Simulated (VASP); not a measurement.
# C (R-3m) in VASP: a series of runs

C is run at these levels: PBE+D3(BJ); tasks: single point.

Program: VASP 6.6.1. These are calculated values, not measurements. Logs are shortened: lines on timing, memory, paths and dates and some standing lists are left out, and cuts for length are marked.

## (1) The cell of the first run

It takes space group R-3m (No. 166, trigonal). Conventional cell: a = 2.502 Å, b = 2.502 Å, c = 21.116 Å, α = 90.00°, β = 90.00°, γ = 120.00°. C (site symmetry 3m) has 3 C at 1.44 Å within 1.9 Å. Within 1.9 Å of C (site symmetry 3m) lie 3 C at 1.44 Å.

## (2) Single point, PBE+D3(BJ) (strain +0.015 along x and y, +0.015 along z)

INCAR

```
SYSTEM = C
PREC     = Accurate       ! precision mode
ENCUT    = 520            ! plane-wave cutoff, eV
EDIFF    = 1E-6           ! SCF threshold, eV
ISMEAR   = 0              ! smearing method
SIGMA    = 0.03           ! smearing width, eV
LREAL    = .FALSE.        ! projectors in reciprocal space
LASPH    = .TRUE.         ! aspherical terms in the spheres
NELM     = 60             ! most SCF steps
ALGO     = Normal         ! electronic algorithm
ISIF     = 2              ! what is computed and relaxed
LWAVE    = .FALSE.        ! write WAVECAR
LCHARG   = .FALSE.        ! write CHGCAR
GGA      = PE             ! functional
IVDW     = 12             ! dispersion correction
NBANDS   = 16             ! bands
```

KPOINTS

```
regular mesh
0
G
  18 18 18
  0 0 0
```

POSCAR

```
C
1.0
    1.2509260163      0.7222224722      7.0386793458
   -1.2509260163      0.7222224722      7.0386793458
    0.0000000000     -1.4444449445      7.0386793458
C
4
Direct
    0.0811523517      0.0811523517      0.0811523517
    0.9188476483      0.9188476483      0.9188476483
    0.2521616043      0.2521616043      0.2521616043
    0.7478383957      0.7478383957      0.7478383957
```

Potentials or basis: VASP PAW PBE potentials, release 64 (C).

On the command line:

```console
> cat potpaw_PBE.64/C/POTCAR > POTCAR
> mpirun -np 1 vasp_std > vasp.out
```

OUTCAR:

```text
SYSTEM = C
   PREC = Accurate
   ENCUT = 520
   EDIFF = 1E-6
   ISMEAR = 0
   LREAL = .FALSE.
   LASPH = .TRUE.
   NELM = 60
   ISIF = 2
   GGA = PE
   IVDW = 12
 IVDW          = 12

 ion  position               nearest neighbor table
   1  0.081  0.081  0.081-   4 1.44   4 1.44   4 1.44
   2  0.919  0.919  0.919-   3 1.44   3 1.44   3 1.44
   3  0.252  0.252  0.252-   2 1.44   2 1.44   2 1.44
   4  0.748  0.748  0.748-   1 1.44   1 1.44   1 1.44

  LATTYP: Found a trigonal (rhomboedric) cell.
 ALAT       =     7.1853620737
 COS(alpha) =     0.9393827918

  Lattice vectors:

 A1 = (   1.2509260163,   0.7222224722,   7.0386793458)
 A2 = (  -1.2509260163,   0.7222224722,   7.0386793458)
 A3 = (   0.0000000000,  -1.4444449445,   7.0386793458)

Analysis of symmetry for initial positions (statically):
=====================================================================
 Subroutine PRICEL returns:
 Original cell was already a primitive cell.

 Routine SETGRP: Setting up the symmetry group for a
 trigonal (rhombohedral) supercell.

 Subroutine GETGRP returns: Found 12 space group operations
 (whereof 12 operations were pure point group operations)
 out of a pool of 12 trial point group operations.

The static configuration has the point symmetry D_3d.

Analysis of symmetry for dynamics (positions and initial velocities):
=====================================================================
 Subroutine PRICEL returns:
 Original cell was already a primitive cell.

 Routine SETGRP: Setting up the symmetry group for a
 trigonal (rhombohedral) supercell.

 Subroutine GETGRP returns: Found 12 space group operations
 (whereof 12 operations were pure point group operations)
 out of a pool of 12 trial point group operations.

The dynamic configuration has the point symmetry D_3d.

 Subroutine INISYM returns: Found 12 space group operations
 (whereof 12 operations are pure point group operations),
 and found     1 'primitive' translations

----------------------------------------------------------------------------------------

                                     Primitive cell

  volume of cell :      38.1544

  direct lattice vectors                    reciprocal lattice vectors
     1.250926016  0.722222472  7.038679346     0.399703894  0.230769151  0.047357369
    -1.250926016  0.722222472  7.038679346    -0.399703894  0.230769151  0.047357369
[... 90 lines left out ...]
   LREAL  =      F    real-space projection
   EDIFFG = 0.1E-04   stopping-criterion for IOM
   NSW    =      0    number of steps for IOM
   IBRION =     -1    ionic relax: 0-MD 1-quasi-New 2-CG
   NFREE  =      0    steps in history (QN), initial steepest desc. (CG)
   ISIF   =      2    stress and relaxation
   ISYM   =      2    0-nonsym 1-usesym 2-fastsym
   POTIM  = 0.5000    time-step for ionic-motion
   TEBEG  =    0.0;   TEEND  =   0.0 temperature during run
   PSTRESS=    0.0 pullay stress
   NELECT =      16.0000    total number of electrons
   NUPDOWN=      -1.0000    fix difference up-down
   EMIN   =  10.00;   EMAX   =-10.00  energy-range for DOS
   EFERMI =   0.00;   METHOD = LEGACY
   ISMEAR =     0;   SIGMA  =   0.03  broadening in eV -4-tet -1-fermi 0-gaus
   EFERMI_NEDOS =   21; number of points for ismear=-14 and -15
   IALGO  =     38    algorithm
   IMIX   =      4    mixing-type and parameters
     AMIX     =   0.40;   BMIX     =  1.00
     AMIX_MAG =   1.60;   BMIX_MAG =  1.00
  volume/ion in A,a.u.               =       9.54        64.37
  Fermi-wavevector in a.u.,A,eV,Ry     =   1.225368  2.315609 20.429506  1.501526
  Thomas-Fermi vector in A             =   2.360408
   LORBIT       =      0    0 simple, 1 ext, 2 COOP (PROOUT), +10 PAW based schemes
   GGA     = PE    functional components
   LHFCALC =     F    Hartree Fock is set to
   AEXX    =    0.0000 exact exchange contribution
   IVDW    =    12    specifies the selected vdW correction
   LEPSILON=     F    determine dielectric tensor
   LRPA    =     F    only Hartree local field effects (RPA)
 non-spin polarized calculation
 Gauss-broadening in eV      SIGMA  =   0.03
  energy-cutoff  :      520.00
  volume of cell :       38.15
 maximum number of plane-waves:      1052
 NGX is ok and might be reduce to    54

 number of electron      16.0000000 magnetization

 Free energy of the ion-electron system (eV)
  ---------------------------------------------------
  ext. energy  EPLUGINS =         0.00000000
  ---------------------------------------------------
  free energy    TOTEN  =       -36.81068868 eV

  energy without entropy =      -36.81068868  energy(sigma->0) =      -36.81068868

 E-fermi :   4.0146     XC(G=0):  -9.9001

 val. band max:        3.9003219241   @ k =  -0.3333   0.3333   0.0000
 cond. band min:       4.1287696827   @ k =  -0.3333   0.3333   0.0000
 fundamental gap:      0.2284477586
 Fermi energy:         4.0145681076

 k-point     1 :       0.0000    0.0000    0.0000
  band No.  band energies     occupation
      1     -15.2468      2.00000
      2     -15.0318      2.00000
      3      -4.0371      2.00000
      4      -2.4609      2.00000
      5       0.9829      2.00000
      6       0.9829      2.00000
[... 433 lines left out ...]
      3      -3.3502      2.00000
      4      -3.3061      2.00000
      5      -2.2552      2.00000
      6      -1.1637      2.00000
[... 8 lines left out ...]
     15      16.3306      0.00000
     16      16.4268      0.00000

 [... further k-points ...]

------------------------ aborting loop because EDIFF is reached ----------------------------------------

 Edisp (eV)   -0.58517

 E8    (eV) :    -0.1649

  FORCE on cell =-STRESS in cart. coord.  units (eV):
  Direction    XX          YY          ZZ          XY          YZ          ZX
  --------------------------------------------------------------------------------------
  -------------------------------------------------------------------------------------
  Total      -3.95953    -3.95953    -0.09809     0.00000     0.00000     0.00000
  in kB    -166.26826  -166.26826    -4.11881     0.00000     0.00000     0.00000
  external pressure =     -112.22 kB  Pullay stress =        0.00 kB

 VOLUME and BASIS-vectors are now :
 -----------------------------------------------------------------------------
  energy-cutoff  :      520.00
  volume of cell :       38.15
      direct lattice vectors                 reciprocal lattice vectors
     1.250926016  0.722222472  7.038679346     0.399703894  0.230769151  0.047357369
    -1.250926016  0.722222472  7.038679346    -0.399703894  0.230769151  0.047357369
     0.000000000 -1.444444945  7.038679346     0.000000000 -0.461538302  0.047357369

 POSITION                                       TOTAL-FORCE (eV/Angst)
 -----------------------------------------------------------------------------------
      0.00000     -0.00000      1.71362         0.000000      0.000000     -0.000179
      0.00000     -0.00000     19.40242         0.000000     -0.000000      0.000179
      0.00000     -0.00000      5.32465         0.000000     -0.000000      0.001054
      0.00000     -0.00000     15.79138         0.000000      0.000000     -0.001054
 -----------------------------------------------------------------------------------
    total drift:                               -0.000000     -0.000000      0.000000

  FREE ENERGIE OF THE ION-ELECTRON SYSTEM (eV)
  ---------------------------------------------------
  free  energy   TOTEN  =       -37.3958589941 eV

  energy  without entropy=      -37.3958589940  energy(sigma->0) =      -37.39585899
```

It took 24 min on 1 thread of Intel Xeon Platinum 8488C (Sapphire Rapids), shared host; peak memory 0.55 GiB.

What came out:

```
Free energy                : -37.3959 eV
Pressure                   : -11.2 GPa
Dispersion energy per atom : -0.146 eV
```

Stress tensor (GPa, compression positive):
```
-16.63   0.00   0.00
  0.00 -16.63   0.00
  0.00   0.00  -0.41
```

Caveat: the cell differs from its parent crystal (strain +0.015 along x and y, +0.015 along z); the stress differs along the axes, from -17 to -0 GPa.

## (3) Single point, PBE+D3(BJ) (strain +0.030 along x and y, +0.000 along z)

INCAR

```
SYSTEM = C
PREC = Accurate ; ENCUT = 520
EDIFF = 1E-6 ; ISMEAR = 0
SIGMA = 0.03 ; LREAL = .FALSE.
LASPH = .TRUE. ; NELM = 80
ALGO = Normal ; ISIF = 2
LWAVE = .FALSE. ; LCHARG = .TRUE.
GGA = PE ; IVDW = 12
LELF = .TRUE. ; LVHAR = .TRUE.
NBANDS = 16
```

KPOINTS

```
Automatic mesh
0
G
  18 18 18
  0 0 0
```

POSCAR

```
C
1.0
    1.2694126077      0.7328957107      6.9346594540
   -1.2694126077      0.7328957107      6.9346594540
    0.0000000000     -1.4657914215      6.9346594540
C
4
Direct
    0.0811523517      0.0811523517      0.0811523517
    0.9188476483      0.9188476483      0.9188476483
    0.2521616043      0.2521616043      0.2521616043
    0.7478383957      0.7478383957      0.7478383957
```

Potentials or basis: VASP PAW PBE potentials, release 64 (C).

On the command line:

```console
> cat potpaw_PBE.64/C/POTCAR > POTCAR
> mpirun -np 1 vasp_std > vasp.out
```

Wall time 31 min (1 thread of Intel Xeon Platinum 8488C (Sapphire Rapids), shared host); peak memory 0.55 GiB.

Results (log left out):

| Item | Value |
| --- | --- |
| Free energy | -37.2250 eV |
| Pressure | -21.2 GPa |
| Largest force | 0.003 eV/Å |
| Dispersion energy per atom | -0.146 eV |

Forces in eV/Å, atoms in the order of the input:
```
C    0.000  0.000 -0.003
C    0.000  0.000  0.003
C    0.000  0.000  0.000
C    0.000  0.000  0.000
```

Stress tensor (GPa, compression positive):
```
-31.87   0.00   0.00
  0.00 -31.87   0.00
  0.00   0.00   0.19
```

Caveat: the cell differs from its parent crystal (strain +0.030 along x and y, +0.000 along z); the stress differs along the axes, from -32 to 0 GPa.

## (4) Single point, PBE+D3(BJ) (strain +0.015 along x and y, +0.030 along z)

INCAR

```
SYSTEM = C
PREC = Accurate
ENCUT = 520
EDIFF = 1E-7
ISMEAR = 0
SIGMA = 0.03
LREAL = .FALSE.
LASPH = .TRUE.
NELM = 60
ALGO = Normal
ISIF = 2
LWAVE = .FALSE.
LCHARG = .FALSE.
GGA = PE
IVDW = 12
NBANDS = 16
```

KPOINTS is that of step 3.

POSCAR

```
C
1.0
    1.2509260163      0.7222224722      7.1426992376
   -1.2509260163      0.7222224722      7.1426992376
    0.0000000000     -1.4444449445      7.1426992376
C
4
Direct
    0.0811523517      0.0811523517      0.0811523517
    0.9188476483      0.9188476483      0.9188476483
    0.2521616043      0.2521616043      0.2521616043
    0.7478383957      0.7478383957      0.7478383957
```

On the command line:

```console
> cat potpaw_PBE.64/C/POTCAR > POTCAR
> mpirun -np 1 vasp_std > vasp.out
```

Run time: 34 min. Hardware: 1 thread of Intel Xeon Platinum 8488C (Sapphire Rapids), shared host; peak memory 0.55 GiB.

The run converged. Its results:

```yaml
Free_energy: -37.3941 eV
Pressure: -11.1 GPa
Dispersion_energy_per_atom: -0.144 eV
```

Forces on the atoms (eV/Å):
```
C    0.000  0.000  0.000
C    0.000  0.000  0.000
C    0.000  0.000  0.002
C    0.000  0.000 -0.002
```

Stress tensor (GPa, compression positive):
```
-16.32   0.00   0.00
  0.00 -16.32   0.00
  0.00   0.00  -0.75
```

Caveat: the cell differs from its parent crystal (strain +0.015 along x and y, +0.030 along z); the stress differs along the axes, from -16 to -1 GPa.

## (5) Overview

| cell | pressure (GPa) |
| --- | --- |
| a = 7.185 Å, angles 20.1°, 4 atoms | -11.2 |
| a = 7.088 Å, angles 20.6°, 4 atoms | -21.2 |
| a = 7.287 Å, angles 19.8°, 4 atoms | -11.1 |

Alike in all rows: task single point; level PBE+D3(BJ); potentials or basis VASP PAW PBE potentials, release 64 (C); no spin polarisation; k mesh 18 × 18 × 18; cutoff (eV) 520; smearing gaussian 0.03 eV.

Caveats: the stress differs along the axes, from -17 to -0 GPa (at least some runs); the stress differs along the axes, from -32 to 0 GPa (at least some runs); the stress differs along the axes, from -16 to -1 GPa (at least some runs).

Absolute energies hang on the potentials; compare differences alone.
